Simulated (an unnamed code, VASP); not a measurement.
## Two plane-wave programs on Te2Mo

The input INCAR:

```
PREC = Accurate
ENCUT = 520
EDIFF = 1E-7
ISMEAR = 0
SIGMA = 0.05
LREAL = False
LASPH = True
NELM = 60
ALGO = Normal
ISIF = 2
LWAVE = False
LCHARG = False
GGA = PE
NBANDS = 20
```

KPOINTS

```
regular mesh
0
Gamma
  12 12 2
```

POSCAR

```
Te2Mo
1.0
    3.3213223047      0.0000000000      0.0000000000
   -1.6606611524      2.8763494900      0.0000000000
    0.0000000000      0.0000000000     18.4642270886
Te Mo
2 1
Direct
    0.3333333333      0.6666666667      0.8967969900
    0.3333333333      0.6666666667      0.1032030100
    0.0000000000      0.0000000000      0.0000000000
```

Input for the unnamed code:

```yaml
crystal:
  lattice:
    - [3.3213223047, 0.0, 0.0]
    - [-1.6606611524, 2.87634949, 0.0]
    - [0.0, 0.0, 18.4642270886]
  atoms:
    - { symbol: Te, position: [0.3333333333, 0.6666666667, 0.89679699] }
    - { symbol: Te, position: [0.3333333333, 0.6666666667, 0.10320301] }
    - { symbol: Mo, position: [0.0, 0.0, 0.0] }
basis:
  ecutwfc: 420
kpoints:
  mp_grid: { grid: [12, 12, 2] }
hamiltonian:
  xc: pbe
  pseudopotentials: { kind: paw, paw: { folder: soft_1 } }
scf:
  occupations: { method: gaussian, width: 0.05 }
output:
  forces: true
  stress: true
  eigenvalues: true
```

Alike in both runs: task single point; functional PBE; k mesh 12 × 12 × 2; occupations gaussian, width 0.05 eV; no spin polarisation.

|  | VASP | unnamed code |
| --- | --- | --- |
| version | VASP 6.6.1 | unnamed code |
| potentials or method | VASP PAW PBE potentials, release 64 (Te, Mo_sv) | scalar-relativistic, plane waves, PAW |
| plane-wave cutoff (eV) | 520 | 420 |
| valence electrons in the cell | 26 | 46 |

The unnamed code gave:

```
gap on the k mesh at the Fermi level (eV) : 0.69
least direct gap on the mesh (eV)         : 1.24
rms of the force components (eV/Å)        : 0.019
```

**Question.** Which values does VASP return?

**Answer.** gap on the k mesh at the Fermi level (eV): 0.69; least direct gap on the mesh (eV): 1.24; rms of the force components (eV/Å): 0.014.

Atom by atom the forces differ by 0.005 eV/Å (rms over components). VASP's potentials hold 26 valence electrons a cell and the unnamed code's 46, so a difference there can come from the potentials and not from the codes.

Neither program's run includes spin-orbit coupling.

Run times:

- unnamed code: 29 s of wall time on 1 thread of an Arm Neoverse N1, started by `dft run input.yaml --threads 1 --pin off --max-ram 2048MiB --backend cpu --events-out ev --progress --plain --runs-dir out`.

Each time is that of a single run on a host shared with other jobs, which can slow it. A time includes anything else that the run computed. The unnamed code was a development build. These times show the scale of the cost.
